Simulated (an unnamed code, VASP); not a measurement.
**One calculation of TiO2, two programs**

File POSCAR:

```
TiO2
1.0
    4.2295744681      0.0000000000      0.0000000000
    0.0000000000      4.2295744681      0.0000000000
    0.0000000000      0.0000000000      2.7534534527
Ti O
2 4
Direct
    0.0000000000      0.0000000000      0.0000000000
    0.5000000000      0.5000000000      0.5000000000
    0.3051400959      0.3051400959      0.0000000000
    0.1948599041      0.8051400959      0.5000000000
    0.6948599041      0.6948599041      0.0000000000
    0.8051400959      0.1948599041      0.5000000000
```

INCAR.step1

```
SYSTEM = TiO2
PREC     = Accurate       ! precision mode
ENCUT    = 520            ! plane-wave cutoff, eV
ISMEAR   = 0              ! smearing method
SIGMA    = 0.05           ! smearing width, eV
LREAL    = .False.        ! projectors in reciprocal space
LASPH    = .True.         ! aspherical terms in the spheres
NELM     = 150            ! most SCF steps
LMAXMIX  = 4              ! l up to which the mixer works
LDAU     = .True.         ! DFT+U
LDAUTYPE = 2            
LDAUL    = 2 -1           ! shell
LDAUU    = 4 0            ! U, eV
LDAUJ    = 0 0          
NBANDS   = 33             ! bands
GGA      = PE             ! functional
ALGO     = Normal         ! electronic algorithm
EDIFF    = 1E-4           ! SCF threshold, eV
LWAVE    = .True.         ! write WAVECAR
LCHARG   = .False.        ! write CHGCAR
```

Contents of INCAR.step2:

```
SYSTEM = TiO2
PREC     = Accurate       ! precision mode
ENCUT    = 520            ! plane-wave cutoff, eV
EDIFF    = 1E-7           ! SCF threshold, eV
ISMEAR   = 0              ! smearing method
SIGMA    = 0.05           ! smearing width, eV
LREAL    = .False.        ! projectors in reciprocal space
LASPH    = .True.         ! aspherical terms in the spheres
NELM     = 150            ! most SCF steps
ALGO     = Normal         ! electronic algorithm
ISIF     = 2              ! what is computed and relaxed
LWAVE    = .False.        ! write WAVECAR
LCHARG   = .True.         ! write CHGCAR
LMAXMIX  = 4              ! l up to which the mixer works
LDAU     = .True.         ! DFT+U
LDAUTYPE = 2            
LDAUL    = 2 -1           ! shell
LDAUU    = 4 0            ! U, eV
LDAUJ    = 0 0          
LDAUPRINT= 1            
METAGGA  = R2SCAN         ! meta-GGA
LMIXTAU  = .True.       
LELF     = .True.         ! ELF
LVHAR    = .True.       
NBANDS   = 33             ! bands
ISTART   = 1
```

KPOINTS

```
regular mesh
0
Gamma
  6 6 8
  0 0 0
```

Input for the unnamed code:

```yaml
crystal:
  lattice:
    - [4.2295744681, 0.0, 0.0]
    - [0.0, 4.2295744681, 0.0]
    - [0.0, 0.0, 2.7534534527]
  atoms:
    - { symbol: Ti, position: [0.0, 0.0, 0.0] }
    - { symbol: Ti, position: [0.5, 0.5, 0.5] }
    - { symbol: O, position: [0.3051400959, 0.3051400959, 0.0] }
    - { symbol: O, position: [0.1948599041, 0.8051400959, 0.5] }
    - { symbol: O, position: [0.6948599041, 0.6948599041, 0.0] }
    - { symbol: O, position: [0.8051400959, 0.1948599041, 0.5] }
basis:
  ecutwfc: 500
kpoints:
  mp_grid: { grid: [6, 6, 8] }
hamiltonian:
  xc: r2scan
  hubbard: { sites: [{ species: Ti, l: d, u_eff: 4.0 }] }
scf:
  occupations: { method: gaussian, width: 0.05 }
output:
  forces: true
  stress: true
  eigenvalues: true
```

Change from the starting cell: strain -0.080 along x and y, -0.080 along z, atoms carried along.

Alike in both runs: task single point; functional r2SCAN; k mesh 6 × 6 × 8; occupations gaussian, width 0.05 eV; no spin polarisation; Hubbard terms Ti d U = 4.0 eV.

```csv
,VASP,unnamed code
version,VASP 6.6.1,unnamed code
potentials or method,"VASP PAW PBE potentials, release 64 (Ti_sv, O)","scalar-relativistic, plane waves, PAW"
plane-wave cutoff (eV),520,500
valence electrons in the cell,48,48
```

|  | VASP | unnamed code | unnamed code less VASP |
| --- | --- | --- | --- |
| gap on the k mesh at the Fermi level (eV) | 3.49 | 3.42 | -0.069 |
| least direct gap on the mesh (eV) | 3.49 | 3.42 | -0.069 |
| pressure (GPa) | 113.7 | 103.5 | -10.20 |
| traceless stress, the component that is largest in VASP (GPa) | 19.21 | 16.98 | -2.229 |
| rms of the force components (eV/Å) | 0.823 | 0.731 | -0.0916 |

VASP's potentials were made for PBE, not for r2SCAN. The programs project onto different local orbitals, so the same U acts differently, and such runs can settle in different states. Atom by atom the forces differ by 0.092 eV/Å (rms over components). Both programs put the cell under a high pressure, so it lies far from rest at this level.

Noted on VASP's run: the cell as given lies far from equilibrium.

Time and hardware:

- unnamed code: 6 s of wall time on 2 threads of an AMD EPYC 7R43 (Zen 3), started by `dft run input.yaml --threads 2 --pin off --max-ram 5120MiB --backend cpu --events-out ev --progress --plain --runs-dir out`.

Each run was timed once on a host shared with other jobs, which can slow it. A time includes anything else that the run computed. The unnamed code was a development build. These times show the scale of the cost.
